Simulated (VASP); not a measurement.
# Mg2Ge (Fm-3m) in VASP: elastic constants with LDA

Aim: the elastic constants of Mg2Ge with LDA.

All numbers are computed with VASP 6.6.1; they aren't measurements. Logs are shortened: lines on timing, memory, paths and dates and some standing lists are left out, and cuts for length are marked.

**1. The cell of the first run**

The structure is cubic, space group Fm-3m (No. 225). Conventional cell: a = 5.914 Å, b = 5.914 Å, c = 5.914 Å, α = 90.00°, β = 90.00°, γ = 90.00°. Within 3.4 Å of Mg (site symmetry -43m) lie 4 Ge at 2.56 Å and 6 Mg at 2.96 Å. Ge (site symmetry m-3m) has 8 Mg at 2.56 Å within 3.4 Å.

**2. Elastic constants, LDA**

INCAR reads:

```
SYSTEM = Mg2Ge
ALGO     = Normal         ! electronic algorithm
EDIFF    = 1E-8           ! SCF threshold, eV
ENCUT    = 600            ! plane-wave cutoff, eV
GGA_COMPAT= .FALSE.      
IBRION   = 6              ! ionic algorithm
ISIF     = 3              ! what is computed and relaxed
ISMEAR   = -1             ! smearing method
LASPH    = .TRUE.         ! aspherical terms in the spheres
LCHARG   = .FALSE.        ! write CHGCAR
LREAL    = .FALSE.        ! projectors in reciprocal space
LWAVE    = .FALSE.        ! write WAVECAR
NBANDS   = 16             ! bands
NELM     = 120            ! most SCF steps
NFREE    = 2            
NSW      = 1              ! ionic steps
POTIM    = 0.015          ! step
PREC     = Accurate       ! precision mode
SIGMA    = 0.1            ! smearing width, eV
```

KPOINTS reads:

```
k-points
0
G
  12 12 12
  0 0 0
```

POSCAR reads:

```
Mg2Ge
1.0
    0.0000000000      2.9572473275      2.9572473275
    2.9572473275      0.0000000000      2.9572473275
    2.9572473275      2.9572473275      0.0000000000
Mg Ge
2 1
Direct
    0.2500000000      0.2500000000      0.2500000000
    0.7500000000      0.7500000000      0.7500000000
    0.0000000000      0.0000000000      0.0000000000
```

Potentials or basis: VASP PAW LDA potentials, release 64 (Mg, Ge_d).

On the command line:

```bash
$ cat potpaw_LDA.64/Mg/POTCAR potpaw_LDA.64/Ge_d/POTCAR > POTCAR
$ mpirun -np 1 vasp_std > vasp.out
```

OUTCAR:

```text
SYSTEM = Mg2Ge
   EDIFF = 1E-8
   ENCUT = 600
   IBRION = 6
   ISIF = 3
   ISMEAR = -1
   LASPH = .TRUE.
   LREAL = .FALSE.
   NELM = 120
   NFREE = 2
   NSW = 1
   POTIM = 0.015
   PREC = Accurate

 ion  position               nearest neighbor table
   1  0.250  0.250  0.250-   3 2.56   3 2.56   3 2.56   3 2.56   2 2.96   2 2.96   2 2.96   2 2.96
                             2 2.96   2 2.96
   2  0.750  0.750  0.750-   3 2.56   3 2.56   3 2.56   3 2.56   1 2.96   1 2.96   1 2.96   1 2.96
                             1 2.96   1 2.96
   3  0.000  0.000  0.000-   1 2.56   2 2.56   2 2.56   2 2.56   2 2.56   1 2.56   1 2.56   1 2.56

  LATTYP: Found a face centered cubic cell.
 ALAT       =     5.9144946550

  Lattice vectors:

 A1 = (   0.0000000000,   2.9572473275,   2.9572473275)
 A2 = (   2.9572473275,   0.0000000000,   2.9572473275)
 A3 = (   2.9572473275,   2.9572473275,   0.0000000000)

Analysis of symmetry for initial positions (statically):
=====================================================================
 Subroutine PRICEL returns:
 Original cell was already a primitive cell.

 Routine SETGRP: Setting up the symmetry group for a
 face centered cubic supercell.

 Subroutine GETGRP returns: Found 48 space group operations
 (whereof 48 operations were pure point group operations)
 out of a pool of 48 trial point group operations.

The static configuration has the point symmetry O_h .

Analysis of symmetry for dynamics (positions and initial velocities):
=====================================================================
 Subroutine PRICEL returns:
 Original cell was already a primitive cell.

 Routine SETGRP: Setting up the symmetry group for a
 face centered cubic supercell.

 Subroutine GETGRP returns: Found 48 space group operations
 (whereof 48 operations were pure point group operations)
 out of a pool of 48 trial point group operations.

The dynamic configuration has the point symmetry O_h .

 Subroutine INISYM returns: Found 48 space group operations
 (whereof 48 operations are pure point group operations),
 and found     1 'primitive' translations

----------------------------------------------------------------------------------------

                                     Primitive cell

  volume of cell :      51.7241

  direct lattice vectors                    reciprocal lattice vectors
     0.000000000  2.957247328  2.957247328    -0.169076152  0.169076152  0.169076152
     2.957247328  0.000000000  2.957247328     0.169076152 -0.169076152  0.169076152
     2.957247328  2.957247328  0.000000000     0.169076152  0.169076152 -0.169076152

  length of vectors
     4.182179278  4.182179278  4.182179278     0.292848486  0.292848486  0.292848486

  position of ions in fractional coordinates (direct lattice)
     0.250000000  0.250000000  0.250000000
     0.750000000  0.750000000  0.750000000
     0.000000000  0.000000000  0.000000000

  ion indices of the primitive-cell ions
   primitive index   ion index
                 1           1
                 2           2
                 3           3

----------------------------------------------------------------------------------------

 KPOINTS: k-points

Automatic generation of k-mesh.
 Grid dimensions read from file:
 generate k-points for:   12   12   12

[... 110 lines left out ...]
  free energy    TOTEN  =        -9.50611480 eV

  energy without entropy =       -9.49978935  energy(sigma->0) =       -9.50295208

------------------------ aborting loop because EDIFF is reached ----------------------------------------

  FORCE on cell =-STRESS in cart. coord.  units (eV):
  Direction    XX          YY          ZZ          XY          YZ          ZX
  --------------------------------------------------------------------------------------
  -------------------------------------------------------------------------------------
  Total        4.6998810      4.6998810      4.6998810     -0.0000000     -0.0000000      0.0000000
  in kB      145.5809355    145.5809355    145.5809355     -0.0000000     -0.0000000      0.0000000
  external PRESSURE =     145.5809355 kB  Pullay stress =       0.0000000 kB
[... 92 lines left out ...]
  FREE ENERGIE OF THE ION-ELECTRON SYSTEM (eV)
  ---------------------------------------------------
  free  energy   TOTEN  =        -9.4285459729 eV

  energy  without entropy=       -9.4220230174  energy(sigma->0) =       -9.42528450

[... ionic steps 4 to 14 ...]

--------------------------------------- Ionic step       15  -------------------------------------------

 number of electron      17.9999999 magnetization

------------------------ aborting loop because EDIFF is reached ----------------------------------------
[... 69 lines left out ...]
--------------------------------------- Ionic step       17  -------------------------------------------

 number of electron      18.0000000 magnetization

 Free energy of the ion-electron system (eV)
  ---------------------------------------------------
  ext. energy  EPLUGINS =         0.00000000
  ---------------------------------------------------
  free energy    TOTEN  =        -9.50503881 eV

  energy without entropy =       -9.49871288  energy(sigma->0) =       -9.50187584

 E-fermi :   4.9202     XC(G=0): -10.2342

 val. band max:        4.8419558665   @ k =   0.0000   0.0000   0.0000
 cond. band min:       4.9619183377   @ k =   0.4167   0.4167   0.0000
 fundamental gap:      0.1199624712
 Fermi energy:         4.9201580852

 k-point     1 :       0.0000    0.0000    0.0000
  band No.  band energies     occupation
      1     -18.9353      2.00000
      2     -18.9353      2.00000
      3     -18.9353      2.00000
      4     -18.9032      2.00000
      5     -18.9032      2.00000
      6      -6.0014      2.00000
[... 433 lines left out ...]
      3     -18.9321      2.00000
      4     -18.9030      2.00000
      5     -18.9024      2.00000
      6      -4.1896      2.00000
[... 8 lines left out ...]
     15      12.6711      0.00000
     16      13.9447      0.00000

 [... further k-points ...]

------------------------ aborting loop because EDIFF is reached ----------------------------------------

  FORCE on cell =-STRESS in cart. coord.  units (eV):
  Direction    XX          YY          ZZ          XY          YZ          ZX
  --------------------------------------------------------------------------------------
  -------------------------------------------------------------------------------------
  Total        4.7016073      4.7050099      4.7050099      0.0000000     -0.0000000      0.0000000
  in kB      145.6344073    145.7398054    145.7398054      0.0000000     -0.0000000      0.0000000
  external PRESSURE =     145.7046727 kB  Pullay stress =       0.0000000 kB
[... 18 lines left out ...]
  FREE ENERGIE OF THE ION-ELECTRON SYSTEM (eV)
  ---------------------------------------------------
  free  energy   TOTEN  =        -9.5050388088 eV

  energy  without entropy=       -9.4987128762  energy(sigma->0) =       -9.50187584

 INTERNAL STRAIN TENSORS FROM STRAINED CELLS
 ============================================

 INTERNAL STRAIN TENSOR FOR ION    1 for displacements in x,y,z  (eV/Angst):
          X           Y           Z          XY          YZ          ZX
  --------------------------------------------------------------------------------
  x     0.00000     0.00000    -0.00000     0.00000    -5.55276     0.00000
  y    -0.00000     0.00000    -0.00000     0.00000     0.00000    -5.55296
  z     0.00000     0.00000    -0.00000    -5.55275     0.00000     0.00000

 INTERNAL STRAIN TENSORS FROM DISPLACED ATOMS
 ============================================

 INTERNAL STRAIN TENSOR FOR ION    1 for displacements in x,y,z  (eV/Angst):
          X           Y           Z          XY          YZ          ZX
  --------------------------------------------------------------------------------
  x     0.00000    -0.00000    -0.00000     0.00000    -5.56195     0.00000
  y    -0.00000     0.00000    -0.00000     0.00000     0.00000    -5.56195
  z    -0.00000    -0.00000     0.00000    -5.56195     0.00000     0.00000

 INTERNAL STRAIN TENSOR FOR ION    3 for displacements in x,y,z  (eV/Angst):
          X           Y           Z          XY          YZ          ZX
  --------------------------------------------------------------------------------
  x     0.00000     0.00000     0.00000     0.00000     0.00000     0.00000
  y     0.00000     0.00000     0.00000     0.00000     0.00000     0.00000
  z     0.00000     0.00000     0.00000     0.00000     0.00000     0.00000

 Eigenvectors and eigenvalues of the dynamical matrix
 ----------------------------------------------------

   1 f  =    9.867793 THz    62.001169 2PiTHz  329.154129 cm-1    40.809892 meV
             X         Y         Z           dx          dy          dz
      1.478624  1.478624  1.478624     0.049680   -0.041124   -0.704160
      4.435871  4.435871  4.435871    -0.049680    0.041124    0.704160
      0.000000  0.000000  0.000000     0.000000    0.000000    0.000000
[... 43 lines left out ...]
   9 f/i=    0.004137 THz     0.025992 2PiTHz    0.137985 cm-1     0.017108 meV
             X         Y         Z           dx          dy          dz
      1.478624  1.478624  1.478624     0.000000    0.074289    0.441314
      4.435871  4.435871  4.435871     0.000000    0.074289    0.441314
      0.000000  0.000000  0.000000     0.000000    0.128524    0.763497

--------------------------------------------------------------------------------------------------------

 ELASTIC MODULI CONTR FROM IONIC RELAXATION (kBar)
 Direction    XX          YY          ZZ          XY          YZ          ZX
 --------------------------------------------------------------------------------
 XX          -0.0000      0.0000      0.0000     -0.0000      0.0000     -0.0000
 YY           0.0000     -0.0000     -0.0000     -0.0000     -0.0000      0.0000
 ZZ           0.0000     -0.0000     -0.0000      0.0000     -0.0000     -0.0000
 XY          -0.0000     -0.0000      0.0000   -197.9103     -0.0000      0.0000
 YZ           0.0000     -0.0000     -0.0000     -0.0000   -197.9103      0.0000
 ZX          -0.0000      0.0000     -0.0000      0.0000      0.0000   -197.9103
 --------------------------------------------------------------------------------

 TOTAL ELASTIC MODULI (kBar)
 Direction    XX          YY          ZZ          XY          YZ          ZX
 --------------------------------------------------------------------------------
 XX        1762.1008    584.8234    584.8234     -0.0000     -0.0000      0.0000
 YY         584.8234   1762.1008    584.8234     -0.0000     -0.0000      0.0000
 ZZ         584.8234    584.8234   1762.1008     -0.0000     -0.0000      0.0000
 XY          -0.0000     -0.0000     -0.0000    654.5890     -0.0000      0.0000
 YZ          -0.0000     -0.0000     -0.0000     -0.0000    654.5890      0.0000
 ZX           0.0000      0.0000      0.0000      0.0000      0.0000    654.5890
 --------------------------------------------------------------------------------
```

Run time: 38 min. Hardware: 1 thread of Intel Xeon 6975P-C (Granite Rapids), shared host; peak memory 0.82 GiB.

Results:

```
Elastic constants C11, C12, C44 : 191, 73, 65 GPa
Voigt bulk modulus              : 112 GPa
Highest phonon frequency at Γ   : 329 cm⁻¹
```

Phonon frequencies in cm⁻¹ (negative: imaginary):
```
              q point                    frequencies
(0.000, 0.000, 0.000)  0 0 0 299 299 299 329 329 329
```

Elastic tensor in Voigt notation (GPa, in the Cartesian axes of the cell as first typed):
```
191  73  73   0   0   0
 73 191  73   0   0   0
 73  73 191   0   0   0
  0   0   0  65   0   0
  0   0   0   0  65   0
  0   0   0   0   0  65
```

Clamped-ion elastic tensor (GPa):
```
191  73  73   0   0   0
 73 191  73   0   0   0
 73  73 191   0   0   0
  0   0   0  85   0   0
  0   0   0   0  85   0
  0   0   0   0   0  85
```

Note on the elastic constants: the cell is under a pressure of 14.6 GPa, the mean of the first three numbers on the first "in kB" line of OUTCAR. VASP's IBRION = 6 tables leave the pressure out of the nine constants of the upper-left block (C11, C12, …, C33). This is a convention, and it matters only for a stressed cell: the moduli and the test of stability need the slopes of stress against strain, which include it. So 14.6 GPa was added to those nine, and the others, such as C44, are unchanged. That makes C11 191 GPa in place of 176, and the Voigt bulk modulus 112 GPa in place of 98. The table in the OUTCAR excerpt is as VASP printed it.

Caveat: the cell is under stress, which shifts elastic constants.
